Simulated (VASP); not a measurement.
# Li (P-1) in VASP: a series of runs

Runs on Li. Level: PBE. Tasks: electric field gradients.

All numbers are computed with VASP 6.6.1; they aren't measurements. Logs are shortened: lines on timing, memory, paths and dates and some standing lists are left out, and cuts for length are marked.

## 1. The cell of the first run

The typed cell holds 2 atoms: a = 3.112 Å, b = 3.152 Å, c = 5.094 Å, α = 90.62°, β = 91.71°, γ = 121.27°.

## 2. Electric field gradients, PBE (equal xy, yz and zx shear strains of -3 %)

INCAR

```
ALGO = Normal
EDIFF = 1E-8
ENCUT = 520
GGA = PE
ISIF = 2
ISMEAR = -1
LASPH = True
LCHARG = False
LEFG = True
LREAL = False
LWAVE = False
NBANDS = 10
NELM = 60
PREC = Accurate
SIGMA = 0.08
```

KPOINTS

```
k-points
0
Gamma
  15 15 8
```

POSCAR

```
Li
1.0
    3.1110021516     -0.0466650323     -0.0466650323
   -1.5959141792      2.7175394106     -0.0170805873
   -0.0763950000     -0.0763950000      5.0930000000
Li
2
Direct
    0.3333333333      0.6666666667      0.2500000000
    0.6666666667      0.3333333333      0.7500000000
```

Potentials or basis: VASP PAW PBE potentials, release 64 (Li_sv).

Started as:

```sh
$ cat potpaw_PBE.64/Li_sv/POTCAR > POTCAR
$ mpirun -np 1 vasp_std > vasp.out
```

OUTCAR:

```text
EDIFF = 1E-8
   ENCUT = 520
   GGA = PE
   ISIF = 2
   ISMEAR = -1
   LASPH = True
   LREAL = False
   NELM = 60
   PREC = Accurate

 ion  position               nearest neighbor table
   1  0.333  0.667  0.250-
   2  0.667  0.333  0.750-

  LATTYP: Found a triclinic cell.
 ALAT       =     3.0713392865
 B/A-ratio  =     1.0131417463
 C/A-ratio  =     1.6586073113
 COS(alpha) =     0.0297616073
 COS(beta)  =     0.0411893908
 COS(gamma) =     0.4804578458

  Lattice vectors:

 A1 = (   1.5150879724,   2.6708743783,  -0.0637456196)
 A2 = (   3.1110021516,  -0.0466650323,  -0.0466650323)
 A3 = (   0.0763950000,   0.0763950000,  -5.0930000000)

Analysis of symmetry for initial positions (statically):
=====================================================================
 Subroutine PRICEL returns:
 Original cell was already a primitive cell.

 Routine SETGRP: Setting up the symmetry group for a
 triclinic supercell.

 Subroutine GETGRP returns: Found  2 space group operations
 (whereof  2 operations were pure point group operations)
 out of a pool of  2 trial point group operations.

The static configuration has the point symmetry S_2 .

Analysis of symmetry for dynamics (positions and initial velocities):
=====================================================================
 Subroutine PRICEL returns:
 Original cell was already a primitive cell.

 Routine SETGRP: Setting up the symmetry group for a
 triclinic supercell.

 Subroutine GETGRP returns: Found  2 space group operations
 (whereof  2 operations were pure point group operations)
 out of a pool of  2 trial point group operations.

The dynamic configuration has the point symmetry S_2 .

 Subroutine INISYM returns: Found  2 space group operations
 (whereof  2 operations are pure point group operations),
 and found     1 'primitive' translations

----------------------------------------------------------------------------------------

                                     Primitive cell

  volume of cell :      42.6588

  direct lattice vectors                    reciprocal lattice vectors
     3.111002152 -0.046665032 -0.046665032     0.324414181  0.190565455  0.007724695
    -1.595914179  2.717539411 -0.017080587     0.005654869  0.371336390  0.005654869
    -0.076395000 -0.076395000  5.093000000     0.002991437  0.002991437  0.196437672

  length of vectors
     3.111702048  3.151547915  5.094145796     0.376323564  0.371422495  0.196483221

  position of ions in fractional coordinates (direct lattice)
     0.333333333  0.666666667  0.250000000
     0.666666667  0.333333333  0.750000000

  ion indices of the primitive-cell ions
   primitive index   ion index
                 1           1
                 2           2

----------------------------------------------------------------------------------------

 KPOINTS: k-points

Automatic generation of k-mesh.
 Grid dimensions read from file:
 generate k-points for:   15   15    8

 Generating k-lattice:

  Cartesian coordinates                     Fractional coordinates (reciprocal lattice)
     0.021627612  0.012704364  0.000514980     0.066666667  0.000000000 -0.000000000
     0.000376991  0.024755759  0.000376991     0.000000000  0.066666667 -0.000000000
     0.000373930  0.000373930  0.024554709    -0.000000000  0.000000000  0.125000000

  Length of vectors
     0.025088238  0.024761500  0.024560403

  Shift w.r.t. Gamma in fractional coordinates (k-lattice)
     0.000000000  0.000000000  0.000000000

 Subroutine IBZKPT returns following result:
 ===========================================

 Found    901 irreducible k-points:

 Following reciprocal coordinates:
            Coordinates               Weight
  0.000000  0.000000  0.000000      1.000000
  0.066667 -0.000000  0.000000      2.000000
  0.133333 -0.000000  0.000000      2.000000
  0.200000 -0.000000  0.000000      2.000000
  0.266667 -0.000000  0.000000      2.000000
  0.333333 -0.000000  0.000000      2.000000
[... 16 lines left out ...]
 -0.066667  0.066667  0.000000      2.000000
  0.000000  0.133333  0.000000      2.000000
 [... further k-points ...]
   k-points           NKPTS =    901   k-points in BZ     NKDIM =    901   number of bands    NBANDS=     10
   number of dos      NEDOS =    301   number of ions     NIONS =      2
   total plane-waves  NPLWV =  23040
   dimension x,y,z NGX =    24 NGY =   24 NGZ =   40
   dimension x,y,z NGXF=    48 NGYF=   48 NGZF=   80
   ions per type =               2
   NGX,Y,Z   is equivalent  to a cutoff of  12.82, 12.66, 13.05 a.u.
   NGXF,Y,Z  is equivalent  to a cutoff of  25.64, 25.32, 26.11 a.u.
 SYSTEM =  unknown system
   PREC   = accura    normal or accurate (medium, high low for compatibility)
   ISTART =      0    job   : 0-new  1-cont  2-samecut
   ICHARG =      2    charge: 1-file 2-atom 10-const
   ISPIN  =      1    spin polarized calculation?
   LNONCOLLINEAR =      F non collinear calculations
   LSORBIT =      F    spin-orbit coupling
   LASPH  =      T    aspherical Exc in radial PAW
   ENCUT  =  520.0 eV  38.22 Ry    6.18 a.u.   5.79  5.86  9.47*2*pi/ulx,y,z
   NELM   =     60;   NELMIN=  2; NELMDL= -5     # of ELM steps
   EDIFF  = 0.1E-07   stopping-criterion for ELM
   LREAL  =      F    real-space projection
   EDIFFG = 0.1E-06   stopping-criterion for IOM
   NSW    =      0    number of steps for IOM
   IBRION =     -1    ionic relax: 0-MD 1-quasi-New 2-CG
   NFREE  =      0    steps in history (QN), initial steepest desc. (CG)
   ISIF   =      2    stress and relaxation
   ISYM   =      2    0-nonsym 1-usesym 2-fastsym
   POTIM  = 0.5000    time-step for ionic-motion
   TEBEG  =    0.0;   TEEND  =   0.0 temperature during run
   PSTRESS=    0.0 pullay stress
   NELECT =       6.0000    total number of electrons
   NUPDOWN=      -1.0000    fix difference up-down
   EMIN   =  10.00;   EMAX   =-10.00  energy-range for DOS
   EFERMI =   0.00;   METHOD = LEGACY
   ISMEAR =    -1;   SIGMA  =   0.08  broadening in eV -4-tet -1-fermi 0-gaus
   EFERMI_NEDOS =   21; number of points for ismear=-14 and -15
   IALGO  =     38    algorithm
   IMIX   =      4    mixing-type and parameters
     AMIX     =   0.40;   BMIX     =  1.00
     AMIX_MAG =   1.60;   BMIX_MAG =  1.00
  volume/ion in A,a.u.               =      21.33       143.94
  Fermi-wavevector in a.u.,A,eV,Ry     =   0.851378  1.608871  9.862104  0.724844
  Thomas-Fermi vector in A             =   1.967501
   LORBIT       =      0    0 simple, 1 ext, 2 COOP (PROOUT), +10 PAW based schemes
   GGA     = PE    functional components
   LHFCALC =     F    Hartree Fock is set to
   AEXX    =    0.0000 exact exchange contribution
   IVDW    =     0    specifies the selected vdW correction
   LEPSILON=     F    determine dielectric tensor
   LRPA    =     F    only Hartree local field effects (RPA)
 non-spin polarized calculation
  energy-cutoff  :      520.00
  volume of cell :       42.66
 maximum number of plane-waves:      1164
   NGX = 11   NGY = 11   NGZ = 19

 number of electron       6.0000000 magnetization

 Free energy of the ion-electron system (eV)
  ---------------------------------------------------
  ext. energy  EPLUGINS =         0.00000000
  ---------------------------------------------------
  free energy    TOTEN  =        -3.81559587 eV

  energy without entropy =       -3.79390158  energy(sigma->0) =       -3.80474872

 E-fermi :   0.4834     XC(G=0):  -6.9214

 val. band max:        0.4831330984   @ k =  -0.2667   0.0667   0.2500
 cond. band min:       0.4861610687   @ k =   0.1333   0.4667   0.1250
 fundamental gap:      0.0030279704
 Fermi energy:         0.4834414343

 k-point     1 :       0.0000    0.0000    0.0000
  band No.  band energies     occupation
      1     -46.1326      2.00000
      2     -46.1180      2.00000
      3      -3.0074      2.00000
      4       0.4801      1.02072
      5       3.2337      0.00000
      6      12.3008      0.00000
      7      12.7403      0.00000
      8      13.6309      0.00000
      9      14.0890      0.00000
     10      14.4080      0.00000
[... 287 lines left out ...]
 k-point    24 :       0.0000    0.1333    0.0000
  band No.  band energies     occupation
      1     -46.1305      2.00000
      2     -46.1170      2.00000
      3      -2.7293      2.00000
      4       0.8394      0.02310
      5       3.3477      0.00000
      6      10.2377      0.00000
      7      11.1294      0.00000
      8      13.6361      0.00000
      9      14.0010      0.00000
     10      14.2770      0.00000

 [... further k-points ...]

------------------------ aborting loop because EDIFF is reached ----------------------------------------

  FORCE on cell =-STRESS in cart. coord.  units (eV):
  Direction    XX          YY          ZZ          XY          YZ          ZX
  --------------------------------------------------------------------------------------
  -------------------------------------------------------------------------------------
  Total       -0.1969503     -0.1911967     -0.1881577      0.0491452      0.0431729      0.0452129
  in kB       -7.3970478     -7.1809566     -7.0668166      1.8457920      1.6214838      1.6981044
  external PRESSURE =      -7.2149403 kB  Pullay stress =       0.0000000 kB

 VOLUME and BASIS-vectors are now :
 -----------------------------------------------------------------------------
  energy-cutoff  :      520.00
  volume of cell :       42.66
      direct lattice vectors                 reciprocal lattice vectors
     3.111002152 -0.046665032 -0.046665032     0.324414181  0.190565455  0.007724695
    -1.595914179  2.717539411 -0.017080587     0.005654869  0.371336390  0.005654869
    -0.076395000 -0.076395000  5.093000000     0.002991437  0.002991437  0.196437672

 POSITION                                       TOTAL-FORCE (eV/Angst)
 -----------------------------------------------------------------------------------
     -0.04604      1.77704      1.24631         0.013428     -0.000261      0.001677
      1.48473      0.81744      3.78295        -0.013428      0.000261     -0.001677
 -----------------------------------------------------------------------------------
    total drift:                               -0.000000      0.000000     -0.000000

  FREE ENERGIE OF THE ION-ELECTRON SYSTEM (eV)
  ---------------------------------------------------
  free  energy   TOTEN  =        -3.8155958659 eV

  energy  without entropy=       -3.7939015838  energy(sigma->0) =       -3.80474872

 Electric field gradients (V/A^2)
---------------------------------------------------------------------
 ion       V_xx      V_yy      V_zz      V_xy      V_xz      V_yz
---------------------------------------------------------------------
   1      -0.001     0.005    -0.004     0.076     0.030     0.031
   2      -0.001     0.005    -0.004     0.076     0.030     0.031
---------------------------------------------------------------------

 Electric field gradients after diagonalization (V/A^2)
 (convention: |V_zz| > |V_xx| > |V_yy|)
----------------------------------------------------------------------
 ion       V_xx      V_yy      V_zz     asymmetry (V_yy - V_xx)/ V_zz
----------------------------------------------------------------------
   1      -0.074    -0.022     0.096       0.539
   2      -0.074    -0.022     0.096       0.539
----------------------------------------------------------------------

           NMR quadrupolar parameters

 Cq : quadrupolar parameter    Cq=e*Q*V_zz/h
 eta: asymmetry parameters     (V_yy - V_xx)/ V_zz
 Q  : nuclear electric quadrupole moment in mb (millibarn)
----------------------------------------------------------------------
 ion       Cq(MHz)       eta       Q (mb)
----------------------------------------------------------------------
   1       0.000       0.539       1.000
   2       0.000       0.539       1.000
----------------------------------------------------------------------
```

It took 5.7 min on 1 thread of AMD EPYC 7R43 (Zen 3), shared host; peak memory 0.33 GiB.

Results:

```
Free energy                             : -3.8156 eV
Largest force                           : 0.014 eV/Å
Band gap on the k mesh                  : zero (bands 3 and 4 overlap by 4.44 eV)
Largest electric field gradient by atom : Li +0.10 V/Å²
```

Forces in eV/Å, atoms in the order of the input:
```
Li   0.013  0.000  0.002
Li  -0.013  0.000 -0.002
```

Caveat: the cell differs from its parent crystal (equal xy, yz and zx shear strains of -3 %); the cutoff is under 1.25 times the usual one of these potentials, so pressure, stress and relaxed cells hold a basis-set (Pulay) error; without QUAD_EFG the Cq values of the log hold for a quadrupole moment of 1 mb, not for the nuclei.

## 3. Electric field gradients, PBE (equal xy, yz and zx shear strains of -3 %)

INCAR

```
SYSTEM = Li
  PREC = Accurate
  ENCUT = 520
  EDIFF = 1E-8
  ISMEAR = -1
  SIGMA = 0.08
  LREAL = .FALSE.
  LASPH = .TRUE.
  NELM = 100
  ALGO = Normal
  ISIF = 2
  LWAVE = .FALSE.
  LCHARG = .FALSE.
  GGA = PE
  LEFG = .TRUE.
  NBANDS = 10
```

KPOINTS

```
regular mesh
0
G
  15 15 8
  0 0 0
```

POSCAR is that of step 2.

Potentials or basis: VASP PAW PBE potentials, release 64 (Li_sv).

Started as:

```sh
$ cat potpaw_PBE.64/Li_sv/POTCAR > POTCAR
$ mpirun -np 1 vasp_std > vasp.out
```

OUTCAR:

```text
SYSTEM = Li
   PREC = Accurate
   ENCUT = 520
   EDIFF = 1E-8
   ISMEAR = -1
   LREAL = .FALSE.
   LASPH = .TRUE.
   NELM = 100
   ISIF = 2
   GGA = PE

 ion  position               nearest neighbor table
   1  0.333  0.667  0.250-
   2  0.667  0.333  0.750-

  LATTYP: Found a triclinic cell.
 ALAT       =     3.0713392865
 B/A-ratio  =     1.0131417463
 C/A-ratio  =     1.6586073113
 COS(alpha) =     0.0297616073
 COS(beta)  =     0.0411893908
 COS(gamma) =     0.4804578458
[... 526 lines left out ...]

  FREE ENERGIE OF THE ION-ELECTRON SYSTEM (eV)
  ---------------------------------------------------
  free  energy   TOTEN  =        -3.8155958659 eV

  energy  without entropy=       -3.7939015838  energy(sigma->0) =       -3.80474872

 Electric field gradients (V/A^2)
---------------------------------------------------------------------
 ion       V_xx      V_yy      V_zz      V_xy      V_xz      V_yz
---------------------------------------------------------------------
   1      -0.001     0.005    -0.004     0.076     0.030     0.031
   2      -0.001     0.005    -0.004     0.076     0.030     0.031
---------------------------------------------------------------------

 Electric field gradients after diagonalization (V/A^2)
 (convention: |V_zz| > |V_xx| > |V_yy|)
----------------------------------------------------------------------
 ion       V_xx      V_yy      V_zz     asymmetry (V_yy - V_xx)/ V_zz
----------------------------------------------------------------------
   1      -0.074    -0.022     0.096       0.539
   2      -0.074    -0.022     0.096       0.539
----------------------------------------------------------------------

           NMR quadrupolar parameters

 Cq : quadrupolar parameter    Cq=e*Q*V_zz/h
 eta: asymmetry parameters     (V_yy - V_xx)/ V_zz
 Q  : nuclear electric quadrupole moment in mb (millibarn)
----------------------------------------------------------------------
 ion       Cq(MHz)       eta       Q (mb)
----------------------------------------------------------------------
   1       0.000       0.539       1.000
   2       0.000       0.539       1.000
----------------------------------------------------------------------
```

Run time: 5.4 min. Hardware: 1 thread of AMD EPYC 7R43 (Zen 3), shared host; peak memory 0.33 GiB.

What came out:

- Free energy: -3.8156 eV
- Largest force: 0.014 eV/Å
- Band gap on the k mesh: zero (bands 3 and 4 overlap by 4.44 eV)
- Largest electric field gradient by atom: Li +0.10 V/Å²

Forces in eV/Å, atoms in the order of the input:
```
Li   0.013  0.000  0.002
Li  -0.013  0.000 -0.002
```

Caveat: the cell differs from its parent crystal (equal xy, yz and zx shear strains of -3 %); the cutoff is under 1.25 times the usual one of these potentials, so pressure, stress and relaxed cells hold a basis-set (Pulay) error; without QUAD_EFG the Cq values of the log hold for a quadrupole moment of 1 mb, not for the nuclei.
